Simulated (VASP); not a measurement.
# MgRuO (P-6m2) in VASP: notebook

MgRuO is run at these levels: PBE; tasks: single point, relaxation of cell and atoms.

Program: VASP 6.6.1. These are calculated values, not measurements. Logs are shortened: lines on timing, memory, paths and dates and some standing lists are left out, and cuts for length are marked.

### 1 The cell of the first run

Symmetry: P-6m2, No. 187, hexagonal system. Conventional cell: a = 4.238 Å, b = 4.238 Å, c = 2.590 Å, α = 90.00°, β = 90.00°, γ = 120.00°. Within 3.2 Å of Mg (site symmetry -6m2) lie 3 Ru at 2.45 Å and 2 Mg at 2.59 Å and 6 O at 2.77 Å. Ru (site symmetry -6m2) has 3 Mg at 2.45 Å and 2 Ru at 2.59 Å and 6 O at 2.77 Å within 3.2 Å. Within 3.4 Å of O (site symmetry -6m2) lie 2 O at 2.59 Å and 6 Mg at 2.77 Å and 6 Ru at 2.77 Å.

### 2 Single point, PBE, collinear spin, ferromagnetic start

INCAR reads:

```
SYSTEM = MgRuO
ALGO = Normal ; EDIFF = 1E-6
ENCUT = 600 ; GGA = PE
GGA_COMPAT = .FALSE. ; ISIF = 2
ISMEAR = 0 ; ISPIN = 2
LASPH = .TRUE. ; LCHARG = .TRUE.
LELF = .TRUE. ; LMAXMIX = 4
LORBIT = 11 ; LREAL = .FALSE.
LVHAR = .TRUE. ; LWAVE = .FALSE.
MAGMOM = 0 1 0 ; NBANDS = 22
NELM = 200 ; PREC = Accurate
SIGMA = 0.1
```

KPOINTS reads:

```
k-points
0
G
  6 6 4
  0 0 0
```

POSCAR reads:

```
MgRuO
1.0
    4.2377549691      0.0000000000      0.0000000000
   -2.1188774846      3.6700034583      0.0000000000
    0.0000000000      0.0000000000      2.5903651649
Mg Ru O
1 1 1
Direct
    0.6666666667      0.3333333333      0.5000000000
    0.3333333333      0.6666666667      0.5000000000
    0.0000000000      0.0000000000      0.0000000000
```

Potentials or basis: VASP PAW PBE potentials, release 64 (Mg, Ru_pv, O).

Command:

```console
> cat potpaw_PBE.64/Mg/POTCAR potpaw_PBE.64/Ru_pv/POTCAR potpaw_PBE.64/O/POTCAR > POTCAR
> mpirun -np 1 vasp_std > vasp.out
```

OUTCAR:

```text
SYSTEM = MgRuO
   EDIFF = 1E-6
   ENCUT = 600
   GGA = PE
   ISIF = 2
   ISMEAR = 0
   ISPIN = 2
   LASPH = .TRUE.
   LORBIT = 11
   LREAL = .FALSE.
   NELM = 200
   PREC = Accurate

 ion  position               nearest neighbor table
   1  0.667  0.333  0.500-   2 2.45   2 2.45   2 2.45   3 2.77   3 2.77   3 2.77   3 2.77   3 2.77
                             3 2.77
   2  0.333  0.667  0.500-   1 2.45   1 2.45   1 2.45
   3  0.000  0.000  0.000-   1 2.77   1 2.77   1 2.77   1 2.77   1 2.77   1 2.77

  LATTYP: Found a hexagonal cell.
 ALAT       =     4.2377549691
 C/A-ratio  =     0.6112588349

  Lattice vectors:

 A1 = (   4.2377549691,   0.0000000000,   0.0000000000)
 A2 = (  -2.1188774846,   3.6700034583,   0.0000000000)
 A3 = (   0.0000000000,   0.0000000000,   2.5903651649)

Analysis of symmetry for initial positions (statically):
=====================================================================
 Subroutine PRICEL returns:
 Original cell was already a primitive cell.

 Routine SETGRP: Setting up the symmetry group for a
 hexagonal supercell.

 Subroutine GETGRP returns: Found 12 space group operations
 (whereof 12 operations were pure point group operations)
 out of a pool of 24 trial point group operations.

The static configuration has the point symmetry D_3h.

Analysis of symmetry for dynamics (positions and initial velocities):
=====================================================================
 Subroutine PRICEL returns:
 Original cell was already a primitive cell.

 Routine SETGRP: Setting up the symmetry group for a
 hexagonal supercell.

 Subroutine GETGRP returns: Found 12 space group operations
 (whereof 12 operations were pure point group operations)
 out of a pool of 24 trial point group operations.

The dynamic configuration has the point symmetry D_3h.

Analysis of structural, dynamic, and magnetic symmetry:
=====================================================================
 Subroutine PRICEL returns:
 Original cell was already a primitive cell.

 Routine SETGRP: Setting up the symmetry group for a
 hexagonal supercell.

 Subroutine GETGRP returns: Found 12 space group operations
 (whereof 12 operations were pure point group operations)
 out of a pool of 24 trial point group operations.

The overall configuration has the point symmetry D_3h.

 Subroutine INISYM returns: Found 12 space group operations
 (whereof 12 operations are pure point group operations),
 and found     1 'primitive' translations

----------------------------------------------------------------------------------------

                                     Primitive cell

  volume of cell :      40.2868

  direct lattice vectors                    reciprocal lattice vectors
     4.237754969  0.000000000  0.000000000     0.235974002  0.136239654  0.000000000
    -2.118877485  3.670003458  0.000000000     0.000000000  0.272479307  0.000000000
     0.000000000  0.000000000  2.590365165     0.000000000  0.000000000  0.386045957

  length of vectors
     4.237754969  4.237754969  2.590365165     0.272479307  0.272479307  0.386045957

  position of ions in fractional coordinates (direct lattice)
     0.666666667  0.333333333  0.500000000
     0.333333333  0.666666667  0.500000000
     0.000000000  0.000000000  0.000000000

  ion indices of the primitive-cell ions
   primitive index   ion index
                 1           1
                 2           2
                 3           3

----------------------------------------------------------------------------------------

 KPOINTS: k-points

Automatic generation of k-mesh.
 Grid dimensions read from file:
 generate k-points for:    6    6    4

 Generating k-lattice:

  Cartesian coordinates                     Fractional coordinates (reciprocal lattice)
     0.039329000  0.022706609  0.000000000     0.166666667  0.000000000  0.000000000
     0.000000000  0.045413218  0.000000000     0.000000000  0.166666667  0.000000000
     0.000000000  0.000000000  0.096511489     0.000000000  0.000000000  0.250000000

  Length of vectors
     0.045413218  0.045413218  0.096511489

  Shift w.r.t. Gamma in fractional coordinates (k-lattice)
     0.000000000  0.000000000  0.000000000

 Subroutine IBZKPT returns following result:
 ===========================================

 Found     21 irreducible k-points:

 Following reciprocal coordinates:
            Coordinates               Weight
  0.000000  0.000000  0.000000      1.000000
  0.166667  0.000000  0.000000      6.000000
  0.333333  0.000000  0.000000      6.000000
  0.500000 -0.000000  0.000000      3.000000
  0.166667  0.166667  0.000000      6.000000
  0.333333  0.166667  0.000000     12.000000
[... 13 lines left out ...]
  0.333333  0.166667  0.500000     12.000000
  0.333333  0.333333  0.500000      2.000000
   k-points           NKPTS =     21   k-points in BZ     NKDIM =     21   number of bands    NBANDS=     22
   number of dos      NEDOS =    301   number of ions     NIONS =      3
   total plane-waves  NPLWV =  31104
   dimension x,y,z NGX =    36 NGY =   36 NGZ =   24
   dimension x,y,z NGXF=    72 NGYF=   72 NGZF=   48
   ions per type =               1   1   1
   NGX,Y,Z   is equivalent  to a cutoff of  14.12, 14.12, 15.40 a.u.
   NGXF,Y,Z  is equivalent  to a cutoff of  28.25, 28.25, 30.81 a.u.
 SYSTEM =  MgRuO
   PREC   = accura    normal or accurate (medium, high low for compatibility)
   ISTART =      0    job   : 0-new  1-cont  2-samecut
   ICHARG =      2    charge: 1-file 2-atom 10-const
   ISPIN  =      2    spin polarized calculation?
   LNONCOLLINEAR =      F non collinear calculations
   LSORBIT =      F    spin-orbit coupling
   LASPH  =      T    aspherical Exc in radial PAW
   ENCUT  =  600.0 eV  44.10 Ry    6.64 a.u.   8.46  8.46  5.17*2*pi/ulx,y,z
   NELM   =    200;   NELMIN=  2; NELMDL= -5     # of ELM steps
   EDIFF  = 0.1E-05   stopping-criterion for ELM
   LREAL  =      F    real-space projection
   EDIFFG = 0.1E-04   stopping-criterion for IOM
   NSW    =      0    number of steps for IOM
   IBRION =     -1    ionic relax: 0-MD 1-quasi-New 2-CG
   NFREE  =      0    steps in history (QN), initial steepest desc. (CG)
   ISIF   =      2    stress and relaxation
   ISYM   =      2    0-nonsym 1-usesym 2-fastsym
   POTIM  = 0.5000    time-step for ionic-motion
   TEBEG  =    0.0;   TEEND  =   0.0 temperature during run
   PSTRESS=    0.0 pullay stress
   NELECT =      22.0000    total number of electrons
   NUPDOWN=      -1.0000    fix difference up-down
   EMIN   =  10.00;   EMAX   =-10.00  energy-range for DOS
   EFERMI =   0.00;   METHOD = LEGACY
   ISMEAR =     0;   SIGMA  =   0.10  broadening in eV -4-tet -1-fermi 0-gaus
   EFERMI_NEDOS =   21; number of points for ismear=-14 and -15
   IALGO  =     38    algorithm
   IMIX   =      4    mixing-type and parameters
     AMIX     =   0.40;   BMIX     =  1.00
     AMIX_MAG =   1.60;   BMIX_MAG =  1.00
  volume/ion in A,a.u.               =      13.43        90.62
  Fermi-wavevector in a.u.,A,eV,Ry     =   1.338119  2.528678 24.362068  1.790562
  Thomas-Fermi vector in A             =   2.466614
   LORBIT       =     11    0 simple, 1 ext, 2 COOP (PROOUT), +10 PAW based schemes
   GGA     = PE    functional components
   LHFCALC =     F    Hartree Fock is set to
   AEXX    =    0.0000 exact exchange contribution
   IVDW    =     0    specifies the selected vdW correction
   LEPSILON=     F    determine dielectric tensor
   LRPA    =     F    only Hartree local field effects (RPA)
 spin polarized calculation
 Gauss-broadening in eV      SIGMA  =   0.10
  energy-cutoff  :      600.00
  volume of cell :       40.29
 maximum number of plane-waves:      1402
 NGX is ok and might be reduce to    36
   NGX = 17   NGY = 17   NGZ = 11

 number of electron      22.0000001 magnetization       0.1325415

 Free energy of the ion-electron system (eV)
  ---------------------------------------------------
  ext. energy  EPLUGINS =         0.00000000
  ---------------------------------------------------
  free energy    TOTEN  =       -13.43550997 eV

  energy without entropy =      -13.42034531  energy(sigma->0) =      -13.42792764

 E-fermi :   5.8241     XC(G=0): -11.3206

 val. band max:        5.8234904284   @ k =   0.3333   0.3333   0.2500
 cond. band min:       5.8260228887   @ k =   0.3333   0.1667   0.2500
 fundamental gap:      0.0025324602
 Fermi energy:         5.8240924468

 spin component 1

 k-point     1 :       0.0000    0.0000    0.0000
  band No.  band energies     occupation
      1     -36.1028      1.00000
      2     -36.1028      1.00000
      3     -36.0563      1.00000
      4     -11.6328      1.00000
      5       1.5918      1.00000
      6       1.6056      1.00000
[... 14 lines left out ...]
     21      22.7214      0.00000
     22      26.3311      0.00000

 k-point     2 :       0.1667    0.0000    0.0000
  band No.  band energies     occupation
      1     -36.1042      1.00000
      2     -36.1030      1.00000
      3     -36.0562      1.00000
      4     -11.6026      1.00000
      5       0.6102      1.00000
      6       1.7192      1.00000
[... 14 lines left out ...]
     21      22.8531      0.00000
     22      25.9183      0.00000

 k-point     3 :       0.3333    0.0000    0.0000
  band No.  band energies     occupation
      1     -36.1068      1.00000
      2     -36.1033      1.00000
      3     -36.0562      1.00000
      4     -11.5427      1.00000
      5       0.0943      1.00000
      6       1.9844      1.00000
[... 14 lines left out ...]
     21      23.2270      0.00000
     22      24.5740      0.00000
[... 401 lines left out ...]
 k-point    20 :       0.3333    0.1667    0.5000
  band No.  band energies     occupation
      1     -36.8183      1.00000
      2     -36.0211      1.00000
      3     -36.0186      1.00000
      4     -10.7005      1.00000
      5       1.3909      1.00000
      6       1.6304      1.00000
[... 14 lines left out ...]
     21      20.2935      0.00000
     22      23.2727      0.00000

 k-point    21 :       0.3333    0.3333    0.5000
  band No.  band energies     occupation
      1     -36.8182      1.00000
      2     -36.0209      1.00000
      3     -36.0193      1.00000
      4     -10.6994      1.00000
      5       1.1623      1.00000
      6       1.6989      1.00000
[... 14 lines left out ...]
     21      20.0342      0.00000
     22      23.1945      0.00000
 Fermi energy:         5.8240924468

 spin component 2

 k-point     1 :       0.0000    0.0000    0.0000
  band No.  band energies     occupation
      1     -36.0251      1.00000
      2     -36.0251      1.00000
      3     -35.9580      1.00000
      4     -11.5931      1.00000
      5       1.6091      1.00000
      6       1.6512      1.00000
[... 14 lines left out ...]
     21      22.7318      0.00000
     22      26.3360      0.00000

 k-point     2 :       0.1667    0.0000    0.0000
  band No.  band energies     occupation
      1     -36.0264      1.00000
      2     -36.0252      1.00000
      3     -35.9580      1.00000
      4     -11.5627      1.00000
      5       0.6355      1.00000
      6       1.7648      1.00000
[... 14 lines left out ...]
     21      22.8638      0.00000
     22      25.9214      0.00000

 k-point     3 :       0.3333    0.0000    0.0000
  band No.  band energies     occupation
      1     -36.0291      1.00000
      2     -36.0255      1.00000
      3     -35.9579      1.00000
      4     -11.5023      1.00000
      5       0.1174      1.00000
      6       2.0298      1.00000
[... 14 lines left out ...]
     21      23.2384      0.00000
     22      24.5753      0.00000
[... 401 lines left out ...]
 k-point    20 :       0.3333    0.1667    0.5000
  band No.  band energies     occupation
      1     -36.7222      1.00000
      2     -35.9434      1.00000
      3     -35.9408      1.00000
      4     -10.6560      1.00000
      5       1.4490      1.00000
      6       1.6359      1.00000
[... 14 lines left out ...]
     21      20.3093      0.00000
     22      23.2876      0.00000

 k-point    21 :       0.3333    0.3333    0.5000
  band No.  band energies     occupation
      1     -36.7221      1.00000
      2     -35.9431      1.00000
      3     -35.9415      1.00000
      4     -10.6549      1.00000
      5       1.2184      1.00000
      6       1.7043      1.00000
[... 14 lines left out ...]
     21      20.0495      0.00000
     22      23.2022      0.00000

------------------------ aborting loop because EDIFF is reached ----------------------------------------

  FORCE on cell =-STRESS in cart. coord.  units (eV):
  Direction    XX          YY          ZZ          XY          YZ          ZX
  --------------------------------------------------------------------------------------
  -------------------------------------------------------------------------------------
  Total       -0.0368651     -0.0368651     -0.0201971      0.0000000      0.0000000      0.0000000
  in kB       -1.4660983     -1.4660983     -0.8032232      0.0000000      0.0000000      0.0000000
  external PRESSURE =      -1.2451400 kB  Pullay stress =       0.0000000 kB

 VOLUME and BASIS-vectors are now :
 -----------------------------------------------------------------------------
  energy-cutoff  :      600.00
  volume of cell :       40.29
      direct lattice vectors                 reciprocal lattice vectors
     4.237754969  0.000000000  0.000000000     0.235974002  0.136239654  0.000000000
    -2.118877485  3.670003458  0.000000000     0.000000000  0.272479307  0.000000000
     0.000000000  0.000000000  2.590365165     0.000000000  0.000000000  0.386045957

 POSITION                                       TOTAL-FORCE (eV/Angst)
 -----------------------------------------------------------------------------------
      2.11888      1.22333      1.29518        -0.000000      0.000000      0.000000
     -0.00000      2.44667      1.29518         0.000000     -0.000000      0.000000
      0.00000      0.00000      0.00000        -0.000000      0.000000      0.000000
 -----------------------------------------------------------------------------------
    total drift:                                0.000000     -0.000000     -0.000000

  FREE ENERGIE OF THE ION-ELECTRON SYSTEM (eV)
  ---------------------------------------------------
  free  energy   TOTEN  =       -13.4355099697 eV

  energy  without entropy=      -13.4203453058  energy(sigma->0) =      -13.42792764

 total charge

# of ion       s       p       d       tot
------------------------------------------
    1        0.247   0.159   0.046   0.452
    2        0.270   6.131   6.176  12.577
    3        1.613   3.129   0.000   4.741
--------------------------------------------------
tot          2.130   9.418   6.222  17.770

 magnetization (x)

# of ion       s       p       d       tot
------------------------------------------
    1       -0.001  -0.000  -0.000  -0.002
    2        0.000  -0.000   0.109   0.109
    3        0.000   0.022   0.000   0.022
--------------------------------------------------
tot         -0.001   0.022   0.109   0.130
```

Run time: 45 s. Hardware: 1 thread of Intel Xeon 6975P-C, shared host; peak memory 0.22 GiB.

Results:

| Quantity | Value |
| --- | --- |
| Free energy | -13.4355 eV |
| Pressure | -0.1 GPa |
| Net moment | 0.13 μB per cell |
| Site moments | Mg -0.00; Ru +0.11; O +0.02 μB |
| Valence electrons inside the program's atomic spheres | Mg 0.45; Ru 12.58; O 4.74 |

Caveat: the k points lie up to 0.61 Å⁻¹ apart.

### 3 Single point, PBE, collinear spin, ferromagnetic start

This run uses another cell than the first one, of 15.97 Å³/atom, 1.190 times its volume.

INCAR reads:

```
PREC     = Accurate       # precision mode
ENCUT    = 600            # plane-wave cutoff, eV
EDIFF    = 1E-6           # SCF threshold, eV
ISMEAR   = 0              # smearing method
SIGMA    = 0.1            # smearing width, eV
LREAL    = False          # projectors in reciprocal space
LASPH    = True           # aspherical terms in the spheres
NELM     = 200            # most SCF steps
ALGO     = Normal         # electronic algorithm
ISIF     = 2              # what is computed and relaxed
LWAVE    = False          # write WAVECAR
LCHARG   = True           # write CHGCAR
ISPIN    = 2              # spin polarisation
MAGMOM   = 0 1 0          # initial moments
LORBIT   = 11             # projections on sites
LMAXMIX  = 4              # l up to which the mixer works
GGA      = PE             # functional
LELF     = True           # ELF
LVHAR    = True         
NBANDS   = 22             # bands
GGA_COMPAT= False
```

KPOINTS reads:

```
Automatic mesh
0
Gamma
  6 6 4
```

POSCAR reads:

```
MgRuO
1.0
    3.7090743600      0.0000000000      0.0000000000
   -1.8545371800      3.2121526200      0.0000000000
    0.0000000000      0.0000000000      4.0222861800
Mg Ru O
1 1 1
Direct
    0.6666666700      0.3333333300      0.5000000000
    0.3333333300      0.6666666700      0.5000000000
    0.0000000000      0.0000000000      0.0000000000
```

Potentials or basis: VASP PAW PBE potentials, release 64 (Mg, Ru_pv, O).

Command:

```console
> cat potpaw_PBE.64/Mg/POTCAR potpaw_PBE.64/Ru_pv/POTCAR potpaw_PBE.64/O/POTCAR > POTCAR
> mpirun -np 1 vasp_std > vasp.out
```

Run time: 48 s. Hardware: 1 thread of Intel Xeon 6975P-C, shared host; peak memory 0.22 GiB.

Results (log left out):

- Free energy: -9.7067 eV
- Pressure: 16.2 GPa
- Net moment: 2.13 μB per cell
- Site moments: Mg +0.00; Ru +1.72; O +0.30 μB
- Valence electrons inside the program's atomic spheres: Mg 0.62; Ru 12.80; O 4.71

Stress tensor (GPa, compression positive):
```
 36.72   0.00   0.00
  0.00  36.72   0.00
  0.00   0.00 -24.79
```

Levels at points of the mesh, in eV from the Fermi level:
Spin up:
| k point | band 9 | band 10 | band 11 | band 12 | band 13 | band 14 | band 15 | band 16 |
| --- | --- | --- | --- | --- | --- | --- | --- | --- |
| (0.00, 0.00, 0.00) | -1.53 | -1.21 | -1.21 | -0.93 | -0.93 | 6.75 | 8.53 | 9.74 |
| (0.50, 0.00, 0.00) | -1.41 | -1.04 | -0.99 | -0.52 | 1.02 | 2.66 | 7.50 | 7.73 |
| (0.00, 0.00, 0.50) | -1.97 | -1.53 | -0.80 | -0.80 | 1.61 | 1.84 | 10.87 | 10.87 |
| (0.50, 0.00, 0.50) | -1.34 | -1.02 | -1.02 | -0.27 | 1.74 | 3.51 | 6.04 | 6.88 |
Spin down:
```
           k point  band 8  band 9  band 10  band 11  band 12  band 13
(0.00, 0.00, 0.00)   -2.01   -0.33    -0.25    -0.25     0.26     0.26
(0.50, 0.00, 0.00)   -1.55   -0.13     0.01     0.11     0.60     1.19
(0.00, 0.00, 0.50)   -1.22   -1.22    -0.41     0.41     0.41     2.10
(0.50, 0.00, 0.50)   -1.46   -0.18    -0.14     0.27     0.91     2.40
```

Caveat: the k points lie up to 0.39 Å⁻¹ apart.

[end of part 1 of 2]
